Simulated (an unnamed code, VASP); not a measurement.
Ta2C: VASP beside the unnamed code

```
CELL_PARAMETERS angstrom
3.11016 0.00000 0.00000
0.00000 4.94230 0.00000
0.00000 0.00000 27.56958
ATOMIC_POSITIONS crystal
Ta 0.00000 0.25356 0.27204
Ta 0.00000 0.74644 0.33717
Ta 0.50000 0.25356 0.36974
Ta 0.50000 0.74644 0.43487
Ta 0.00000 0.25356 0.46743
Ta 0.00000 0.74644 0.53257
Ta 0.50000 0.25356 0.56513
Ta 0.50000 0.74644 0.63026
Ta 0.00000 0.25356 0.66283
Ta 0.00000 0.74644 0.72796
C 0.50000 0.00000 0.30460
C 0.00000 0.00000 0.40230
C 0.50000 0.00000 0.50000
C 0.00000 0.00000 0.59770
C 0.50000 0.00000 0.69540
```

Alike in both runs: task single point; functional r2SCAN; k mesh 11 × 7 × 1; occupations gaussian, width 0.1 eV; no spin polarisation.

|  | VASP | unnamed code |
| --- | --- | --- |
| version | VASP 6.6.1 | unnamed code |
| potentials or method | VASP PAW PBE potentials, release 64 (Ta_pv, C) | scalar-relativistic, plane waves, PAW |
| plane-wave cutoff (eV) | 520 | 500 |
| valence electrons in the cell | 130 | 150 |

```csv
,VASP,unnamed code,unnamed code less VASP
gap on the k mesh at the Fermi level (eV),none,none,-
rms of the force components (eV/Å),0.712,0.716,+0.0035
"work function, face that differs most (eV)",3.91,3.93,+0.017
```

VASP's potentials were made for PBE, not for r2SCAN. A gap of «none» marks a metal or a gap that the smearing closes. With one functional, cell and mesh, what is left measures potentials, basis and numerics. VASP's potentials hold 130 valence electrons a cell and the unnamed code's 150, so a difference there can come from the potentials and not from the codes.

Spin-orbit coupling is off throughout.

How long it took:

- unnamed code: 54 s of wall time on 2 threads of an Intel Xeon 6975P-C (Granite Rapids), started by `dft run input.yaml --threads 2 --pin off --max-ram 5120MiB --backend cpu --events-out ev --progress --plain --runs-dir out`.

Each time is that of a single run on a host shared with other jobs, which can slow it. A run may also have computed things that aren't shown. The unnamed code was a development build.
